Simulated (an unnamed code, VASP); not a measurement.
# Sb: VASP beside the unnamed code

```
Sb
1.0
     7.32243    0.00000    0.00000
     0.00000    7.32243    0.00000
     0.00000    0.00000    2.90209
Sb
6
Direct
  0.50000 0.50000 0.00000
  0.00000 0.00000 0.00000
  0.86318 0.63682 0.00000
  0.13682 0.36318 0.00000
  0.63682 0.13682 0.00000
  0.36318 0.86318 0.00000
```

Alike in both runs: task relaxation of cell and atoms; functional PBE; k mesh 4 × 4 × 6; occupations gaussian, width 0.1 eV; no spin polarisation.

|  | VASP | unnamed code |
| --- | --- | --- |
| version | VASP 6.6.1 | unnamed code |
| potentials or method | VASP PAW PBE potentials, release 64 (Sb), cutoff 600 eV | scalar-relativistic, plane waves, PAW |
| valence electrons in the cell | 30 | 90 |

|  | VASP | unnamed code | unnamed code less VASP |
| --- | --- | --- | --- |
| gap on the k mesh at the Fermi level, each at its own relaxed structure (eV) | none | none | - |
| relaxed volume (Å³/atom) | 32.89 | 32.68 | -0.208 |
| relaxed length of the cell vector where the two differ most in proportion (Å) | 8.010 | 7.991 | -0.0184 |

A gap of «none» marks a metal or a gap that the smearing closes. VASP's potentials hold 30 valence electrons a cell and the unnamed code's 90, so a difference there can come from the potentials and not from the codes.

The k mesh is coarse, so the values compare programs but aren't converged. Spin-orbit coupling is off throughout. Noted on VASP's run: the volume moved by over 15 %.

Cost of the runs:

- unnamed code: 72 s of wall time on 1 thread of an Arm Neoverse V1, started by `dft run input.yaml --threads 1 --pin off --max-ram 2560MiB --backend cpu --events-out ev --progress --plain --runs-dir out`.

Each run was timed once on a shared host, so it is rough. The unnamed code's time covers its whole relaxation, of 5 steps. The unnamed code was a development build. These times show the scale of the cost.
